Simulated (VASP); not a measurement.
**KTaO3 (distorted cubic perovskite), LDA single-point calculation: VASP's output and the unnamed code's**

POSCAR

```
K  Ta O
 1.0000000000000000
     4.2011000000000003    0.0283000000000000    0.0103000000000000
     0.0283000000000000    4.0621000000000000    0.0844000000000000
     0.0103000000000000    0.0844000000000000    3.9866000000000001
 K   Ta  O
   1   1   3
Cartesian
  4.1744712000000010  0.1851692500000000  3.9795905100000000
  2.0141510500000002  2.1110510000000002  2.0404981800000002
  2.1840895600000003  2.1207596600000000  4.0004305499999999
  2.0368108999999999  0.0670667300000000  1.9702209800000001
  4.1930169000000008  2.1382797100000004  1.9098197900000000
```

VASP ran with the recommended LDA PAW datasets (38 valence electrons in the cell).

From OUTCAR

```
k-points           NKPTS =    112   k-points in BZ     NKDIM =    112   number of bands    NBANDS=     27

   NELECT =      38.0000    total number of electrons

   dimension x,y,z NGX =    32 NGY =   30 NGZ =   30
   dimension x,y,z NGXF=    64 NGYF=   60 NGZF=   60

  energy-cutoff  :      520.00
  volume of cell :       68.00
      direct lattice vectors                 reciprocal lattice vectors
     4.201100000  0.028300000  0.010300000     0.238045409 -0.001646370 -0.000580172
     0.028300000  4.062100000  0.084400000    -0.001646370  0.246297808 -0.005210098
     0.010300000  0.084400000  3.986600000    -0.000580172 -0.005210098  0.250952117

 k-points in reciprocal lattice and weights: KPOINTS created by Atomic Simulation Env
   0.00000000  0.00000000  0.00000000       0.005
   0.16666667  0.00000000 -0.00000000       0.009
   0.33333333  0.00000000  0.00000000       0.009
   0.50000000  0.00000000  0.00000000       0.005
   0.00000000  0.16666667  0.00000000       0.009
   0.16666667  0.16666667 -0.00000000       0.009
   0.33333333  0.16666667  0.00000000       0.009
   0.50000000  0.16666667  0.00000000       0.009
   ...

 E-fermi :   1.5630

 k-point     1 :       0.0000    0.0000    0.0000
  band No.  band energies     occupation
      1     -33.1827      2.00000
      2     -33.1422      2.00000
      3     -33.1238      2.00000
      4     -25.8632      2.00000
      5     -16.0577      2.00000
      6     -15.3864      2.00000
      7     -14.9671      2.00000
      8      -9.6890      2.00000
      9      -9.6567      2.00000
     10      -9.6002      2.00000
     11      -1.5596      2.00000
     12      -1.4705      2.00000
     13      -1.3385      2.00000
     14      -0.1463      2.00000
     15      -0.0870      2.00000
     16       0.1634      2.00000
     17       0.2213      2.00000
     18       0.3256      2.00000
     19       0.4689      2.00000
     20       2.9642      0.00000
     21       3.0604      0.00000
     22       3.5055      0.00000
     23       6.4823      0.00000
     24       7.0902      0.00000
     25       7.5225      0.00000
     26       8.7397      0.00000
     27       8.9638      0.00000

 k-point     2 :       0.1667    0.0000   -0.0000
  band No.  band energies     occupation
      1     -33.1823      2.00000
      2     -33.1440      2.00000
      3     -33.1324      2.00000
      4     -25.8588      2.00000
      5     -16.0444      2.00000
      6     -15.3818      2.00000
      7     -14.8416      2.00000
      8      -9.6566      2.00000
      9      -9.6491      2.00000
     10      -9.5930      2.00000
     11      -2.0469      2.00000
     12      -1.4922      2.00000
     13      -1.3677      2.00000
     14      -0.4383      2.00000
     15      -0.2704      2.00000
     16      -0.1744      2.00000
     17      -0.0513      2.00000
     18       0.1707      2.00000
     19       0.3963      2.00000
     20       3.0236      0.00000
     21       3.6408      0.00000
     22       3.9141      0.00000
     23       7.2450      0.00000
     24       7.4208      0.00000
     25       7.8361      0.00000
     26       9.0207      0.00000
     27       9.2720      0.00000

 k-point     3 :       0.3333    0.0000    0.0000
  band No.  band energies     occupation
      1     -33.1815      2.00000
      2     -33.1593      2.00000
      3     -33.1377      2.00000
      4     -25.8501      2.00000
      5     -16.0373      2.00000
      6     -15.3748      2.00000
      7     -14.5429      2.00000
      8      -9.6428      2.00000
      9      -9.5835      2.00000
     10      -9.5769      2.00000
     11      -3.1469      2.00000
     12      -1.5458      2.00000
     13      -1.4048      2.00000
     14      -0.9478      2.00000
     15      -0.7281      2.00000
     16      -0.5940      2.00000
     17      -0.3323      2.00000
     18       0.0440      2.00000
     19       0.3674      2.00000
     20       3.0841      0.00000
     21       4.6917      0.00000
     22       4.8446      0.00000
     23       7.3676      0.00000
     24       8.3098      0.00000
     25       9.0167      0.00000
     26       9.6277      0.00000
     27      10.1460      0.00000

 ...

  Total       -9.3440795     -6.1277619     -4.1607380     -0.5116455     -1.5801594     -0.3781434
  in kB     -220.1631961   -144.3810106    -98.0344159    -12.0552817    -37.2313761     -8.9097338
  external PRESSURE =    -154.1928742 kB  Pullay stress =       0.0000000 kB

 POSITION                                       TOTAL-FORCE (eV/Angst)
 -----------------------------------------------------------------------------------
      4.17447      0.18517      3.97959        -0.128824     -0.111142      0.014624
      2.01415      2.11105      2.04050        -0.421185      0.172932     -0.300631
      2.18409      2.12076      4.00043        -0.408674      0.041015     -0.413106
      2.03681      0.06707      1.97022         0.037950     -0.012614      0.058879
      4.19302      2.13828      1.90982         0.920733     -0.090192      0.640234
 -----------------------------------------------------------------------------------
    total drift:                               -0.000317     -0.000438     -0.000425

  FREE ENERGIE OF THE ION-ELECTRON SYSTEM (eV)
  ---------------------------------------------------
  free  energy   TOTEN  =       -44.5864140311 eV

  energy  without entropy=      -44.5864140311  energy(sigma->0) =      -44.58641403
```

Each program uses its own PAW datasets. VASP's cell holds 38 valence electrons and the unnamed code's 40. LDA means the Perdew–Zunger form with relativistic exchange in VASP and the Perdew–Wang form in the unnamed code. The unnamed code's stress includes a Pulay correction; VASP's doesn't.

**Question.** What does the unnamed code give for the same cell and level of theory?

**Answer.** gap between bands v and c on the k mesh 1.93 eV; least direct gap on the k mesh 2.53 eV; pressure -16.3 GPa; largest force 1.16 eV/Å.

The unnamed code printed

```
SCF 1 converged in 9 iterations: F = -12850.506400 eV  dr2 = 7.87e-9
  greatest PAW one-centre occupation: 1.000 electrons in one spin orbital (limit 2), on the Ta atom at site 1 (counted from 0), in its partial waves of l = 0
SCF converged after 9 iterations
Free energy (F): -12850.506400 eV
Harris-Foulkes:  -12850.506400 eV  (|F-HF|=2.65e-9)
Internal energy: -12850.506400 eV  (E = F + TS)
E sigma→0 (E₀):  -12850.506400 eV
Fermi energy:    8.469921 eV
--- Per-component energies (eV) ---
  E_band       = -300.700564
  E_kinetic    = 1132.872087
  E_local      = -2314.787991  (includes V_loc(G=0)·N_el)
  E_nonlocal   = 183.435828
  E_hartree    = 799.753922
  E_xc         = -564.997877
  E_vxc        = -644.326497  (∫ρ·V_xc dr)
  E_paw        = -9331.641475  (= ΣΔE_a)
  E_vpaw       = -257.408443  (= ΣTr[D̂ρ^β])
  E_aug_tail   = 0.007573  (compensation charges beyond the density's cutoff)
  E_ewald      = -2755.955633
  E_core_change = 0.807167  (= ΣΔE_core)
  E_smearing   = -0.000000  (= −TS)
  E_closure    = -0.000000  (closes the sum)
  Σ components = -12850.506400   (vs F -12850.506400, Δ=0.00e0)
--- Forces (eV/Å), atoms counted from 1 ---
  atom   1  K     -0.12934108    -0.10663047     0.01980522
  atom   2  Ta    -0.44895378     0.18071194    -0.27524608
  atom   3  O     -0.41744023     0.03977809    -0.44719594
  atom   4  O      0.03397712    -0.02287640     0.06064320
  atom   5  O      0.96176621    -0.09098734     0.64199012
  max |Σ_I F_I| component: 8.25e-6 eV/Å
--- Stress (GPa, compression-positive) ---
      -22.797004      -1.203747      -0.915160
       -1.203747     -15.379029      -3.734457
       -0.915160      -3.734457     -10.852884
  P = ⅓ Tr σ = -16.3430 GPa (-163.430 kbar)
--- Band table (eV; the first three rows and the last of 112) ---
  k-point 0: bands = ["-60.3237", "-26.8069", "-26.7670", "-26.7440", "-19.4793", "-9.6387", "-8.9726", "-8.5488", "-3.2646", "-3.2327", "-3.1763", "4.8645", "4.9510", "5.0830", "6.2807", "6.3399", "6.5944", "6.6481", "6.7532", "6.8946", "9.4273", "9.5222", "9.9622", "12.9229", "13.5364"]
  k-point 1: bands = ["-60.3236", "-26.8252", "-26.7686", "-26.7432", "-19.4731", "-9.4838", "-8.9016", "-8.5476", "-3.2544", "-3.2128", "-3.1608", "4.1735", "4.8667", "4.9803", "5.8609", "5.9921", "6.3587", "6.4713", "6.6865", "6.8033", "9.4799", "10.2629", "10.3998", "13.1026", "13.7531"]
  k-point 2: bands = ["-60.3235", "-26.8645", "-26.7686", "-26.7415", "-19.4608", "-9.3288", "-8.6225", "-8.4726", "-3.2332", "-3.1829", "-3.1187", "2.6920", "4.7157", "4.8488", "5.4118", "5.4585", "5.7441", "6.2110", "6.6276", "6.7262", "9.5657", "11.5293", "11.5924", "13.2254", "14.4291"]
  k-point 111: bands = ["-60.3230", "-26.8803", "-26.8292", "-26.7788", "-19.4331", "-8.2398", "-8.0867", "-7.9282", "-3.4664", "-3.4277", "-3.4198", "1.8925", "2.2079", "2.8351", "3.4880", "3.8165", "4.0250", "7.4308", "7.4717", "7.4949", "13.0058", "13.1333", "13.4537", "15.7147", "16.0490"]
```

VASP's potentials hold 38 valence electrons a cell and the unnamed code's 40, so a difference between the two programs can come from the potentials and not from the codes.

The LDA single point behind this (5 atoms in its input) needed 62 s on one MPI rank of Intel Xeon 6975P-C. Launch command: `mpirun -np 1 vasp_std`. The host was shared, so the time is rough.
